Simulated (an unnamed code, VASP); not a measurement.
# One calculation of CuCl, two programs

POSCAR

```
CuCl
1.0
    0.0000000000      2.7100000000      2.7100000000
    2.7100000000      0.0000000000      2.7100000000
    2.7100000000      2.7100000000      0.0000000000
Cu Cl
1 1
Direct
    0.0063913314      0.0063913314      0.0063913314
    0.2500000000      0.2500000000      0.2500000000
```

Contents of INCAR.step1:

```
PREC = Accurate
ENCUT = 520
EDIFF = 1E-5
ISMEAR = -1
SIGMA = 0.05
LREAL = F
LASPH = T
NELM = 120
ALGO = Normal
ISIF = 2
LWAVE = T
GGA = PE
NBANDS = 16
GGA_COMPAT = F
```

The input INCAR.step2:

```
PREC = Accurate
ENCUT = 520
EDIFF = 1E-6
ISMEAR = -1
SIGMA = 0.05
LREAL = F
LASPH = T
NELM = 120
ALGO = Normal
ISIF = 2
LWAVE = F
LCHARG = T
GGA = PE
LHFCALC = T
HFSCREEN = 0.2079
PRECFOCK = Normal
LELF = T
LVHAR = T
ISTART = 1
NBANDS = 16
GGA_COMPAT = F
```

KPOINTS

```
Automatic mesh
0
Gamma
  4 4 4
```

Input for the unnamed code:

```yaml
crystal:
  lattice:
    - [0.0, 2.71, 2.71]
    - [2.71, 0.0, 2.71]
    - [2.71, 2.71, 0.0]
  atoms:
    - { symbol: Cu, position: [0.0063913314, 0.0063913314, 0.0063913314] }
    - { symbol: Cl, position: [0.25, 0.25, 0.25] }
kpoints:
  mp_grid: { grid: [4, 4, 4] }
hamiltonian:
  xc: hse06
  pseudopotentials: { kind: paw }
scf:
  occupations: { method: fermi_dirac, width: 0.05 }
output:
  forces: true
  stress: true
  eigenvalues: true
```

Alike in both runs: task single point; functional HSE06; k mesh 4 × 4 × 4; occupations fermi-dirac, width 0.05 eV; no spin polarisation.

|  | VASP | unnamed code |
| --- | --- | --- |
| version | VASP 6.6.1 | unnamed-code development build |
| potentials or method | VASP PAW PBE potentials, release 64 (Cu, Cl) | plane waves, PAW datasets (generated soft set 1) |
| plane-wave cutoff (eV) | 520 | 420 |
| valence electrons in the cell | 18 | 26 |

|  | VASP | unnamed code | unnamed code less VASP |
| --- | --- | --- | --- |
| gap on the k mesh at the Fermi level (eV) | 2.28 | 2.31 | +0.026 |
| rms of the force components (eV/Å) | 0.086 | 0.087 | +0.0014 |

Atom by atom the forces differ by 0.001 eV/Å (rms over components). With one functional, cell and mesh, what is left measures potentials, basis and numerics. VASP's potentials hold 18 valence electrons a cell and the unnamed code's 26, so a difference there can come from the potentials and not from the codes. The unnamed code's warnings: stress exchange threshold loose, stress scf threshold loose.

The k mesh is coarse, so the values compare programs but aren't converged.

Launch command: `mpirun -np 1 vasp_std > vasp.out`.
